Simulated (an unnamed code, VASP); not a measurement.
Two plane-wave programs on TiO2

```
CELL_PARAMETERS angstrom
4.60000 0.00000 0.00000
0.00000 4.60000 0.00000
0.00000 0.00000 21.35000
ATOMIC_POSITIONS crystal
Ti 0.00000 0.00000 0.34022
Ti 0.50000 0.50000 0.37327
Ti 0.00000 0.00000 0.47951
Ti 0.50000 0.50000 0.52049
Ti 0.00000 0.00000 0.62673
Ti 0.50000 0.50000 0.65978
O 0.71616 0.71616 0.31857
O 0.28384 0.28384 0.31857
O 0.79440 0.20560 0.39518
O 0.20560 0.79440 0.39518
O 0.70213 0.70213 0.46216
O 0.29787 0.29787 0.46216
O 0.79787 0.20213 0.53784
O 0.20213 0.79787 0.53784
O 0.70560 0.70560 0.60482
O 0.29440 0.29440 0.60482
O 0.78384 0.21616 0.68143
O 0.21616 0.78384 0.68143
```

Alike in both runs: functional PBE; k mesh 4 × 4 × 1; occupations gaussian, width 0.03 eV; no spin polarisation.

The unnamed code relaxed the structure, and its values are those at the end. VASP's run is a single point on that final structure, the one shown.

|  | VASP | unnamed code |
| --- | --- | --- |
| version | VASP 6.6.1 | unnamed code |
| potentials or method | VASP PAW PBE potentials, release 64 (Ti_sv, O) | scalar-relativistic, plane waves, PAW |
| plane-wave cutoff (eV) | 520 | 420 |
| valence electrons in the cell | 144 | 144 |

The unnamed code gave:

| Item | Value |
| --- | --- |
| gap on the k mesh at the Fermi level (eV) | 2.57 |
| least direct gap on the mesh (eV) | 2.57 |
| rms of the force components (eV/Å) | 0.032 |

Question: Estimate VASP's values.

Answer: gap on the k mesh at the Fermi level (eV): 2.54; least direct gap on the mesh (eV): 2.54; rms of the force components (eV/Å): 0.043.

With one functional, cell and mesh, what is left measures potentials, basis and numerics.

Cost of the runs:

|  | unnamed code | VASP |
| --- | --- | --- |
| wall time | 15 s | not given |
| run on | 2 threads | 1 core |
| processor | AMD EPYC 7R13 (Zen 3) | virtual AMD Turin |
| GPUs | 1 NVIDIA H100 GPU | none |
| launch command | not recorded | `mpirun -np 1 vasp_std > vasp.out` |

Each run was timed once on a shared host, so it is rough. The unnamed code's time covers its whole relaxation, of 6 steps. The unnamed code was a development build. These times show the scale of the cost.
